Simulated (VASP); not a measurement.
# SiO2 (P3_121) in VASP: relaxation of cell and atoms with PBEsol

Aim: the relaxation of cell and atoms of SiO2 with PBEsol.

All numbers are computed with VASP 6.6.1; they aren't measurements. Logs are shortened: lines on timing, memory, paths and dates and some standing lists are left out, and cuts for length are marked.

### Step 1. The cell of the first run

It takes space group P3_121 (No. 152, trigonal). The conventional cell has a = 5.020 Å, b = 5.020 Å, c = 5.509 Å, α = 90.00°, β = 90.00°, γ = 120.00°. Si (site symmetry 2) has 4 O at 1.63 Å within 2.2 Å. Within 2.2 Å of O (site symmetry 1) lie 2 Si at 1.63 Å.

### Step 2. Relaxation of cell and atoms, PBEsol

Contents of INCAR:

```
  ALGO = Normal
  EDIFF = 1E-7
  EDIFFG = -0.005
  ENCUT = 600
  GGA = PS
  GGA_COMPAT = False
  IBRION = 2
  ISIF = 3
  ISMEAR = -1
  LASPH = True
  LCHARG = False
  LREAL = False
  LWAVE = False
  NELM = 120
  NELMIN = 4
  NSW = 80
  PREC = Accurate
  SIGMA = 0.02
```

Contents of KPOINTS:

```
k-points
0
Gamma
  6 6 4
```

Contents of POSCAR:

```
SiO2
1.0
    5.0200422884      0.0000000000      0.0000000000
   -2.5100211442      4.3474841499      0.0000000000
    0.0000000000      0.0000000000      5.5094766996
Si O
3 6
Direct
    0.5234748897      0.5234748897      0.0000000000
    0.0000000000      0.4765251103      0.6666666667
    0.4765251103      0.0000000000      0.3333333333
    0.2557642457      0.4144596026      0.7945742615
    0.5855403974      0.8413046431      0.1279075948
    0.1586953569      0.7442357543      0.4612409282
    0.4144596026      0.2557642457      0.2054257385
    0.7442357543      0.1586953569      0.5387590718
    0.8413046431      0.5855403974      0.8720924052
```

Potentials or basis: VASP PAW PBE potentials, release 64 (Si, O).

Command:

```sh
> cat potpaw_PBE.64/Si/POTCAR potpaw_PBE.64/O/POTCAR > POTCAR
> mpirun -np 1 vasp_std > vasp.out
```

OUTCAR:

```text
EDIFF = 1E-7
   EDIFFG = -0.005
   ENCUT = 600
   GGA = PS
   IBRION = 2
   ISIF = 3
   ISMEAR = -1
   LASPH = True
   LREAL = False
   NELM = 120
   NELMIN = 4
   NSW = 80
   PREC = Accurate

 ion  position               nearest neighbor table
   1  0.523  0.523  0.000-   9 1.63   5 1.63   4 1.63   7 1.63   2 3.12   2 3.12   3 3.12   3 3.12

   2  0.000  0.477  0.667-   4 1.63   8 1.63   9 1.63   6 1.63   1 3.12   1 3.12   3 3.12   3 3.12

   3  0.477  0.000  0.333-   7 1.63   6 1.63   5 1.63   8 1.63   1 3.12   1 3.12   2 3.12   2 3.12

   4  0.256  0.414  0.795-   2 1.63   1 1.63
   5  0.586  0.841  0.128-   1 1.63   3 1.63
   6  0.159  0.744  0.461-   3 1.63   2 1.63
   7  0.414  0.256  0.205-   3 1.63   1 1.63
   8  0.744  0.159  0.539-   2 1.63   3 1.63
   9  0.841  0.586  0.872-   1 1.63   2 1.63

  LATTYP: Found a hexagonal cell.
 ALAT       =     5.0200422884
 C/A-ratio  =     1.0974960734

  Lattice vectors:

 A1 = (   5.0200422884,   0.0000000000,   0.0000000000)
 A2 = (  -2.5100211442,   4.3474841499,   0.0000000000)
 A3 = (   0.0000000000,   0.0000000000,   5.5094766996)

Analysis of symmetry for initial positions (statically):
=====================================================================
 Subroutine PRICEL returns:
 Original cell was already a primitive cell.

 Routine SETGRP: Setting up the symmetry group for a
 hexagonal supercell.

 Subroutine GETGRP returns: Found  6 space group operations
 (whereof  2 operations were pure point group operations)
 out of a pool of 24 trial point group operations.

The static configuration has the point symmetry C_2 .
 The point group associated with its full space group is D_3 .

Analysis of symmetry for dynamics (positions and initial velocities):
=====================================================================
 Subroutine PRICEL returns:
 Original cell was already a primitive cell.

 Routine SETGRP: Setting up the symmetry group for a
 hexagonal supercell.

 Subroutine GETGRP returns: Found  6 space group operations
 (whereof  2 operations were pure point group operations)
 out of a pool of 24 trial point group operations.

The dynamic configuration has the point symmetry C_2 .
 The point group associated with its full space group is D_3 .

 Subroutine INISYM returns: Found  6 space group operations
 (whereof  2 operations are pure point group operations),
 and found     1 'primitive' translations

----------------------------------------------------------------------------------------

                                     Primitive cell

  volume of cell :     120.2419

  direct lattice vectors                    reciprocal lattice vectors
     5.020042288  0.000000000  0.000000000     0.199201509  0.115009045  0.000000000
    -2.510021144  4.347484150  0.000000000     0.000000000  0.230018090  0.000000000
     0.000000000  0.000000000  5.509476700     0.000000000  0.000000000  0.181505441

  length of vectors
     5.020042288  5.020042288  5.509476700     0.230018090  0.230018090  0.181505441

  position of ions in fractional coordinates (direct lattice)
     0.523474890  0.523474890  0.000000000
     0.000000000  0.476525110  0.666666667
     0.476525110  0.000000000  0.333333333
     0.255764246  0.414459603  0.794574262
     0.585540397  0.841304643  0.127907595
     0.158695357  0.744235754  0.461240928
     0.414459603  0.255764246  0.205425738
     0.744235754  0.158695357  0.538759072
     0.841304643  0.585540397  0.872092405

  ion indices of the primitive-cell ions
   primitive index   ion index
                 1           1
                 2           2
                 3           3
                 4           4
                 5           5
                 6           6
                 7           7
                 8           8
                 9           9

----------------------------------------------------------------------------------------

 KPOINTS: k-points

Automatic generation of k-mesh.
 Grid dimensions read from file:
 generate k-points for:    6    6    4

 Generating k-lattice:

  Cartesian coordinates                     Fractional coordinates (reciprocal lattice)
     0.033200252  0.019168174  0.000000000     0.166666667  0.000000000  0.000000000
     0.000000000  0.038336348  0.000000000     0.000000000  0.166666667  0.000000000
     0.000000000  0.000000000  0.045376360     0.000000000  0.000000000  0.250000000

  Length of vectors
     0.038336348  0.038336348  0.045376360

  Shift w.r.t. Gamma in fractional coordinates (k-lattice)
     0.000000000  0.000000000  0.000000000

 Subroutine IBZKPT returns following result:
 ===========================================

 Found     24 irreducible k-points:

 Following reciprocal coordinates:
            Coordinates               Weight
  0.000000  0.000000  0.000000      1.000000
  0.166667  0.000000  0.000000      6.000000
  0.333333  0.000000  0.000000      6.000000
  0.500000  0.000000  0.000000      3.000000
  0.166667  0.166667  0.000000      6.000000
  0.333333  0.166667  0.000000     12.000000
[... 16 lines left out ...]
  0.333333  0.166667  0.500000     12.000000
  0.333333  0.333333  0.500000      2.000000
   k-points           NKPTS =     24   k-points in BZ     NKDIM =     24   number of bands    NBANDS=     29
   number of dos      NEDOS =    301   number of ions     NIONS =      9
   total plane-waves  NPLWV =  76800
   dimension x,y,z NGX =    40 NGY =   40 NGZ =   48
   dimension x,y,z NGXF=    80 NGYF=   80 NGZF=   96
   ions per type =               3   6
   NGX,Y,Z   is equivalent  to a cutoff of  13.25, 13.25, 14.48 a.u.
   NGXF,Y,Z  is equivalent  to a cutoff of  26.49, 26.49, 28.97 a.u.
 SYSTEM =  unknown system
   PREC   = accura    normal or accurate (medium, high low for compatibility)
   ISTART =      0    job   : 0-new  1-cont  2-samecut
   ICHARG =      2    charge: 1-file 2-atom 10-const
   ISPIN  =      1    spin polarized calculation?
   LNONCOLLINEAR =      F non collinear calculations
   LSORBIT =      F    spin-orbit coupling
   LASPH  =      T    aspherical Exc in radial PAW
   ENCUT  =  600.0 eV  44.10 Ry    6.64 a.u.  10.03 10.03 11.00*2*pi/ulx,y,z
   NELM   =    120;   NELMIN=  4; NELMDL= -5     # of ELM steps
   EDIFF  = 0.1E-06   stopping-criterion for ELM
   LREAL  =      F    real-space projection
   EDIFFG = -.5E-02   stopping-criterion for IOM
   NSW    =     80    number of steps for IOM
   IBRION =      2    ionic relax: 0-MD 1-quasi-New 2-CG
   NFREE  =      1    steps in history (QN), initial steepest desc. (CG)
   ISIF   =      3    stress and relaxation
   ISYM   =      2    0-nonsym 1-usesym 2-fastsym
   POTIM  = 0.5000    time-step for ionic-motion
   TEBEG  =    0.0;   TEEND  =   0.0 temperature during run
   PSTRESS=    0.0 pullay stress
   NELECT =      48.0000    total number of electrons
   NUPDOWN=      -1.0000    fix difference up-down
   EMIN   =  10.00;   EMAX   =-10.00  energy-range for DOS
   EFERMI =   0.00;   METHOD = LEGACY
   ISMEAR =    -1;   SIGMA  =   0.02  broadening in eV -4-tet -1-fermi 0-gaus
   EFERMI_NEDOS =   21; number of points for ismear=-14 and -15
   IALGO  =     38    algorithm
   IMIX   =      4    mixing-type and parameters
     AMIX     =   0.40;   BMIX     =  1.00
     AMIX_MAG =   1.60;   BMIX_MAG =  1.00
  volume/ion in A,a.u.               =      13.36        90.16
  Fermi-wavevector in a.u.,A,eV,Ry     =   1.205415  2.277904 19.769616  1.453026
  Thomas-Fermi vector in A             =   2.341112
   LORBIT       =      0    0 simple, 1 ext, 2 COOP (PROOUT), +10 PAW based schemes
   GGA     = PS    functional components
   LHFCALC =     F    Hartree Fock is set to
   AEXX    =    0.0000 exact exchange contribution
   IVDW    =     0    specifies the selected vdW correction
   LEPSILON=     F    determine dielectric tensor
   LRPA    =     F    only Hartree local field effects (RPA)
 conjugate gradient relaxation of ions
 non-spin polarized calculation
  energy-cutoff  :      600.00
  volume of cell :      120.24
 maximum number of plane-waves:      4044
   NGX = 21   NGY = 21   NGZ = 23

--------------------------------------- Ionic step        1  -------------------------------------------

 number of electron      47.9999996 magnetization

 Free energy of the ion-electron system (eV)
  ---------------------------------------------------
  ext. energy  EPLUGINS =         0.00000000
  ---------------------------------------------------
  free energy    TOTEN  =       -74.02062022 eV

  energy without entropy =      -74.02062022  energy(sigma->0) =      -74.02062022

------------------------ aborting loop because EDIFF is reached ----------------------------------------

  FORCE on cell =-STRESS in cart. coord.  units (eV):
  Direction    XX          YY          ZZ          XY          YZ          ZX
  --------------------------------------------------------------------------------------
  -------------------------------------------------------------------------------------
  Total       -1.7171758     -1.7171758     -1.7459999     -0.0000000      0.0000000      0.0000000
  in kB      -22.8807154    -22.8807154    -23.2647857     -0.0000000      0.0000000      0.0000000
  external PRESSURE =     -23.0087389 kB  Pullay stress =       0.0000000 kB
[... 110 lines left out ...]
  FREE ENERGIE OF THE ION-ELECTRON SYSTEM (eV)
  ---------------------------------------------------
  free  energy   TOTEN  =       -74.0313324286 eV

  energy  without entropy=      -74.0313324286  energy(sigma->0) =      -74.03133243

 E-fermi :   1.2058     XC(G=0):  -9.2579

 val. band max:        0.7486979869   @ k =   0.3333   0.3333   0.0000
 cond. band min:       6.4221278637   @ k =   0.0000   0.0000   0.0000
 fundamental gap:      5.6734298768
 Fermi energy:         1.2058200074

 k-point     1 :       0.0000    0.0000    0.0000
  band No.  band energies     occupation
      1     -18.4860      2.00000
      2     -16.9986      2.00000
      3     -16.9986      2.00000
      4     -16.3559      2.00000
      5     -16.3362      2.00000
      6     -16.3362      2.00000
[... 757 lines left out ...]
     28      10.5366      0.00000
     29      10.5762      0.00000

[... ionic steps 4 to 27 ...]

--------------------------------------- Ionic step       28  -------------------------------------------

 number of electron      48.0000002 magnetization

------------------------ aborting loop because EDIFF is reached ----------------------------------------

  FORCE on cell =-STRESS in cart. coord.  units (eV):
  Direction    XX          YY          ZZ          XY          YZ          ZX
  --------------------------------------------------------------------------------------
  -------------------------------------------------------------------------------------
  Total        0.0414851      0.0414851     -0.0178931      0.0000000      0.0000000      0.0000000
  in kB        0.5770989      0.5770989     -0.2489103      0.0000000      0.0000000      0.0000000
  external PRESSURE =       0.3017625 kB  Pullay stress =       0.0000000 kB
[... 71 lines left out ...]
  energy  without entropy=      -74.0420463354  energy(sigma->0) =      -74.04204634

--------------------------------------- Ionic step       30  -------------------------------------------

 number of electron      48.0000002 magnetization

 Free energy of the ion-electron system (eV)
  ---------------------------------------------------
  ext. energy  EPLUGINS =         0.00000000
  ---------------------------------------------------
  free energy    TOTEN  =       -74.04205620 eV

  energy without entropy =      -74.04205620  energy(sigma->0) =      -74.04205620

 E-fermi :   1.3638     XC(G=0):  -9.3538

 val. band max:        0.8749314544   @ k =   0.3333   0.3333   0.0000
 cond. band min:       6.5928992480   @ k =   0.0000   0.0000   0.0000
 fundamental gap:      5.7179677936
 Fermi energy:         1.3637536764

 k-point     1 :       0.0000    0.0000    0.0000
  band No.  band energies     occupation
      1     -18.3898      2.00000
      2     -16.8796      2.00000
      3     -16.8796      2.00000
      4     -16.2360      2.00000
      5     -16.2152      2.00000
      6     -16.2152      2.00000
[... 793 lines left out ...]
  FREE ENERGIE OF THE ION-ELECTRON SYSTEM (eV)
  ---------------------------------------------------
  free  energy   TOTEN  =       -74.0420561960 eV

  energy  without entropy=      -74.0420561960  energy(sigma->0) =      -74.04205620

 reached required accuracy - stopping structural energy minimisation
```

It took 40 min on 1 thread of Oxide Virtual Turin-like, shared host; peak memory 0.27 GiB.

Results:

```yaml
Free_energy: -74.0421 eV
Relaxed_volume: 12.80 Å³/atom
Relaxed_cell: a = 4.944 Å, b = 4.944 Å, c = 5.441 Å, α = 90.00°, β = 90.00°, γ = 120.00°
Space_group_after_relaxing_to_0.1_Å: P3_121 (No. 152)
Energy_gained_by_relaxing: 2.4 meV/atom
Ionic_steps: 30
Pressure_after_relaxing: 0.0 GPa
Band_gap_on_the_k_mesh: 5.72 eV (least direct gap 6.03 eV)
```

Forces in eV/Å, atoms in the order of the input:
```
Si  -0.001 -0.002  0.000
Si  -0.001  0.002  0.000
Si   0.002  0.000  0.000
O   -0.002  0.001  0.000
O    0.000 -0.003  0.000
O    0.002  0.001  0.000
O    0.002 -0.001  0.000
O    0.000  0.003  0.000
O   -0.002 -0.001  0.000
```

The path:
```tsv
step	energy change (eV)	largest force (eV/Å)	pressure (GPa)	volume (Å³)
1	0.0000	0.0909	-2.30	120.24
2	0.0099	0.2293	3.24	116.93
3	-0.0107	0.0412	-0.06	118.84
4	-0.0107	0.0439	-0.01	118.81
5	-0.0112	0.0380	0.00	118.72
6	-0.0121	0.0309	0.03	118.42
7	-0.0121	0.0641	0.09	117.84
8	-0.0124	0.0453	0.07	118.11
9	-0.0128	0.0537	0.01	118.07
10	-0.0129	0.0848	-0.04	118.03
11	-0.0131	0.0823	-0.06	118.01
12	-0.0136	0.0755	-0.09	117.95
13	-0.0147	0.0631	-0.17	117.82
14	-0.0164	0.0447	-0.34	117.56
15	-0.0182	0.0618	-0.71	117.05
16	-0.0189	0.0498	-0.57	116.85
17	-0.0202	0.0285	-0.15	116.24
18	-0.0192	0.0979	0.69	115.03
19	-0.0204	0.0493	0.11	115.87
20	-0.0206	0.0306	0.12	115.78
21	-0.0208	0.0539	0.13	115.54
22	-0.0211	0.0204	0.00	115.48
23	-0.0212	0.0268	-0.12	115.43
24	-0.0213	0.0066	-0.11	115.31
25	-0.0213	0.0085	-0.10	115.25
26	-0.0214	0.0051	0.01	115.18
27	-0.0214	0.0055	0.03	115.17
28	-0.0214	0.0053	0.03	115.17
29	-0.0214	0.0122	0.02	115.18
30	-0.0214	0.0025	0.00	115.19
```

Final structure:
```
Si O
1.0
     4.94418    0.00000    0.00000
    -2.47209    4.28179    0.00000
     0.00000    0.00000    5.44107
Si O
3 6
Direct
  0.53071 0.53071 0.00000
  0.00000 0.46929 0.66667
  0.46929 0.00000 0.33333
  0.26852 0.41247 0.78455
  0.58753 0.85605 0.11788
  0.14395 0.73148 0.45122
  0.41247 0.26852 0.21545
  0.73148 0.14395 0.54878
  0.85605 0.58753 0.88212
```

Caveat: the PAW data sets were made with another functional, which shifts forces and pressure a little.
